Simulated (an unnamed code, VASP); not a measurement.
# Al12HO: VASP beside the unnamed code

INCAR

```
PREC     = Accurate       # precision mode
ENCUT    = 520            # plane-wave cutoff, eV
EDIFF    = 1E-6           # SCF threshold, eV
ISMEAR   = 0              # smearing method
SIGMA    = 0.1            # smearing width, eV
LREAL    = False          # projectors in reciprocal space
LASPH    = True           # aspherical terms in the spheres
NELM     = 200            # most SCF steps
ALGO     = Normal         # electronic algorithm
ISIF     = 2              # what is computed and relaxed
LWAVE    = False          # write WAVECAR
LCHARG   = False          # write CHGCAR
ISPIN    = 2              # spin polarisation
MAGMOM   = 0 0 0 0 0 0 0 0 0 0 0 0 1 0 # initial moments
LORBIT   = 11             # projections on sites
LDIPOL   = True         
IDIPOL   = 3            
DIPOL    = 0.5 0.5 0.289
GGA      = PE             # functional
NBANDS   = 38             # bands
GGA_COMPAT= False        
NELMDL   = -8
```

KPOINTS

```
regular mesh
0
Gamma
  5 5 1
```

POSCAR

```
Al12HO
1.0
    5.7135165837      0.0000000000      0.0000000000
    0.0000000000      5.7135165837      0.0000000000
    0.0000000000      0.0000000000     22.1746954375
Al O H
12 1 1
Direct
    0.2500000000      0.2500000000      0.1803857921
    0.2500000000      0.7500000000      0.1803857921
    0.7500000000      0.2500000000      0.1803857921
    0.7500000000      0.7500000000      0.1803857921
    0.0000000000      0.0000000000      0.2744050924
    0.0000000000      0.5000000000      0.2744050924
    0.5000000000      0.0000000000      0.2744050924
    0.5000000000      0.5000000000      0.2744050924
    0.2500000000      0.2500000000      0.3686497278
    0.2500000000      0.7500000000      0.3686497278
    0.7500000000      0.2500000000      0.3686497278
    0.7500000000      0.7500000000      0.3686497278
    0.0000000000      0.0000000000      0.3618852606
    0.1071796024      0.1071796024      0.3844334846
```

Input for the unnamed code:

```yaml
crystal:
  lattice:
    - [5.7135165837, 0.0, 0.0]
    - [0.0, 5.7135165837, 0.0]
    - [0.0, 0.0, 22.1746954375]
  atoms:
    - { symbol: Al, position: [0.25, 0.25, 0.1803857921] }
    - { symbol: Al, position: [0.25, 0.75, 0.1803857921] }
    - { symbol: Al, position: [0.75, 0.25, 0.1803857921] }
    - { symbol: Al, position: [0.75, 0.75, 0.1803857921] }
    - { symbol: Al, position: [0.0, 0.0, 0.2744050924] }
    - { symbol: Al, position: [0.0, 0.5, 0.2744050924] }
    - { symbol: Al, position: [0.5, 0.0, 0.2744050924] }
    - { symbol: Al, position: [0.5, 0.5, 0.2744050924] }
    - { symbol: Al, position: [0.25, 0.25, 0.3686497278] }
    - { symbol: Al, position: [0.25, 0.75, 0.3686497278] }
    - { symbol: Al, position: [0.75, 0.25, 0.3686497278] }
    - { symbol: Al, position: [0.75, 0.75, 0.3686497278] }
    - { symbol: O, position: [0.0, 0.0, 0.3618852606], spin: 1.0 }
    - { symbol: H, position: [0.1071796024, 0.1071796024, 0.3844334846] }
basis:
  ecutwfc: 420
kpoints:
  mp_grid: { grid: [5, 5, 1] }
hamiltonian:
  xc: pbe
  pseudopotentials: { kind: paw, paw: { folder: soft_1 } }
scf:
  occupations: { method: gaussian, width: 0.1 }
output:
  forces: true
  eigenvalues: true
  populations: true
magnetization:
  spin_polarized: true
efield:
  axis: 3
  dipole_correction: true
  ramp_width: 0.04
```

Alike in both runs: task single point; functional PBE; k mesh 5 × 5 × 1; occupations gaussian, width 0.1 eV; collinear spin.

|  | VASP | unnamed code |
| --- | --- | --- |
| version | VASP 6.6.1 | unnamed code |
| potentials or method | VASP PAW PBE potentials, release 64 (Al, O, H) | scalar-relativistic, plane waves, PAW |
| plane-wave cutoff (eV) | 520 | 420 |
| valence electrons in the cell | 43 | 43 |

The unnamed code gave:

| Property | Result |
| --- | --- |
| gap on the k mesh at the Fermi level (eV) | none |
| rms of the force components (eV/Å) | 3.106 |
| net moment per atom (μB) | 0.00 |

Which values does VASP return?

gap on the k mesh at the Fermi level (eV): none; rms of the force components (eV/Å): 3.102; net moment per atom (μB): 0.00.

Atom by atom the forces differ by 0.046 eV/Å (rms over components). A gap of «none» marks a metal or a gap that the smearing closes. The unnamed code's warnings: seeded moment not kept.

Run times:

|  | VASP | unnamed code |
| --- | --- | --- |
| wall time | not given | 75 s |
| run on | 1 core | 1 thread |
| processor | AMD EPYC 7R43 (Zen 3) | Arm Neoverse V2 |
| launch command | `mpirun -np 1 vasp_std > vasp.out` | `dft run input.yaml --threads 1 --pin off --max-ram 3072MiB --backend cpu --events-out ev --progress --plain --runs-dir out` |

Each run was timed once on a host shared with other jobs, which can slow it. A run may also have computed things that aren't shown. The unnamed code was a development build. These times show the scale of the cost.
